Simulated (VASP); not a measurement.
Crystal: Ti3GePt.

```
Ti Ge Pt
1.0
     4.21903    0.00000    0.00000
     0.00000    4.21903    0.00000
     0.00000    0.00000    4.21903
Ti Ge Pt
3 1 1
Direct
  0.50000 0.00000 0.50000
  0.00000 0.50000 0.50000
  0.50000 0.50000 0.00000
  0.00000 0.00000 0.00000
  0.50000 0.50000 0.50000
```

The cell was generated, and may not be a known phase.

```yaml
Program: VASP 6.6.1
Task: relaxation of cell and atoms
Functional: PBE
Potentials_or_basis: VASP PAW PBE potentials, release 64 (Ti_sv, Ge_d, Pt)
Cutoff: 600 eV
k_mesh: 4 × 4 × 4
Occupations: gaussian, width 0.1 eV
Spin: no spin polarisation
```

At the start: pressure 76.3 GPa; volume 15.02 Å³/atom.

Problem. How do energy, volume and symmetry change on relaxing?

Solution. Over 5 steps the energy falls by 1186.9 meV/atom and the volume is 21.79 Å³/atom (+45.1 %); space group Pm-3m (No. 221, to 0.1 Å) before and after.

Step by step:
| step | energy change (eV) | largest force (eV/Å) | pressure (GPa) | volume (Å³) |
| --- | --- | --- | --- | --- |
| 1 | 0.0000 | 0.0000 | 76.33 | 75.10 |
| 2 | -0.0578 | 0.0000 | -15.87 | 182.81 |
| 3 | -5.8879 | 0.0000 | -3.40 | 113.25 |
| 4 | -5.9282 | 0.0000 | -1.30 | 110.53 |
| 5 | -5.9345 | 0.0000 | 0.03 | 108.97 |

Final structure:
```
CELL_PARAMETERS angstrom
4.77645 0.00000 0.00000
0.00000 4.77645 0.00000
0.00000 0.00000 4.77645
ATOMIC_POSITIONS crystal
Ti 0.50000 0.00000 0.50000
Ti 0.00000 0.50000 0.50000
Ti 0.50000 0.50000 0.00000
Ge 0.00000 0.00000 0.00000
Pt 0.50000 0.50000 0.50000
```

Caveat: the k points lie up to 0.33 Å⁻¹ apart in the final cell, too coarse for converged energies and pressures of a metal; the volume moved by over 15 % at a fixed basis, so the end points are rough.

Cost: the PBE cell relaxation behind this (5 atoms in its input) took 4 min on one MPI rank of Intel Xeon Platinum 8375C (Ice Lake). Launch command: `mpirun -np 1 vasp_std > vasp.out`. The host was shared with other jobs.
